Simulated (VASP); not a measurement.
**Tb2GeO: relaxation of cell and atoms with PBE**

Crystal: Tb2GeO.

```
CELL_PARAMETERS angstrom
-2.71508 2.71508 2.66786
2.71508 -2.71508 2.66786
2.71508 2.71508 -2.66786
ATOMIC_POSITIONS crystal
Tb 0.50000 0.50000 0.00000
Tb 0.25000 0.75000 0.50000
Ge 0.00000 0.00000 0.00000
O 0.75000 0.25000 0.50000
```

The cell was built from a structure type or drawn by symmetry, and may not be a known phase.

```yaml
Program: VASP 6.6.1
Task: relaxation of cell and atoms
Functional: PBE
Potentials_or_basis: VASP PAW PBE potentials, release 64 (Tb_3, Ge_d, O), 4f in core
Cutoff: 600 eV
k_mesh: 4 × 4 × 4
Occupations: gaussian, width 0.15 eV
Spin: no spin polarisation
Dipole_correction: no
Mended: yes
Further_INCAR_settings: ALGO = Normal; EDIFF = 1e-07; IBRION = 2; EDIFFG = -0.08; NSW = 36; ISIF = 3
```

```
Relaxed volume                        : 22.35 Å³/atom
Relaxed cell                          : a = 4.894 Å, b = 4.894 Å, c = 4.894 Å, α = 106.41°, β = 106.41°, γ = 115.78°
Space group after relaxing (to 0.1 Å) : I-4m2 (No. 119)
Energy gained by relaxing             : 50.4 meV/atom
Ionic steps                           : 5
Pressure after relaxing               : 0.0 GPa
Band gap on the k mesh                : zero (bands 19 and 20 overlap by 0.66 eV)
```

Step by step:
| step | energy change (eV) | largest force (eV/Å) | pressure (GPa) | volume (Å³) |
| --- | --- | --- | --- | --- |
| 1 | 0.0000 | 0.0000 | 4.39 | 78.67 |
| 2 | -0.1134 | 0.0000 | -0.14 | 84.95 |
| 3 | -0.1182 | 0.0000 | -1.27 | 86.89 |
| 4 | -0.1970 | 0.0000 | -0.32 | 88.90 |
| 5 | -0.2015 | 0.0000 | 0.02 | 89.41 |

Final structure:
```
CELL_PARAMETERS angstrom
-2.93119 2.93119 2.60151
2.93119 -2.93119 2.60151
2.93119 2.93119 -2.60151
ATOMIC_POSITIONS crystal
Tb 0.50000 0.50000 0.00000
Tb 0.25000 0.75000 0.50000
Ge 0.00000 0.00000 0.00000
O 0.75000 0.25000 0.50000
```

Levels at points of the mesh, in eV from the Fermi level:
| k point | band 15 | band 16 | band 17 | band 18 | band 19 | band 20 | band 21 | band 22 | band 23 |
| --- | --- | --- | --- | --- | --- | --- | --- | --- | --- |
| (0.00, 0.00, 0.00) | -2.65 | -2.56 | -1.27 | -0.59 | -0.50 | -0.50 | -0.36 | 1.39 | 1.39 |
| (0.50, 0.00, 0.00) | -3.51 | -3.40 | -2.21 | -1.78 | -0.58 | 0.68 | 1.29 | 1.39 | 2.32 |
| (0.50, 0.50, 0.00) | -2.62 | -2.59 | -2.40 | -0.72 | -0.20 | 0.30 | 0.84 | 1.23 | 1.47 |
| (0.50, 0.50, 0.50) | -3.19 | -2.63 | -0.95 | 0.16 | 0.16 | 0.92 | 1.18 | 1.87 | 1.87 |

Wall time 88 s on 1 thread of Intel(R) Xeon(R) 6975P-C (Granite Rapids) (shared host), peak memory 0.26 GiB.

Caveat: the k points lie up to 0.40 Å⁻¹ apart in the final cell, too coarse for converged energies and pressures of a metal; spin-orbit coupling is left out, which moves the levels of the heavy elements; the 4f electrons are frozen in the core, so they carry no moment and show no levels; the run has no spin polarisation. With open d or f shells a metallic result of PBE can be an artefact of self-interaction; +U or a hybrid may open a gap.
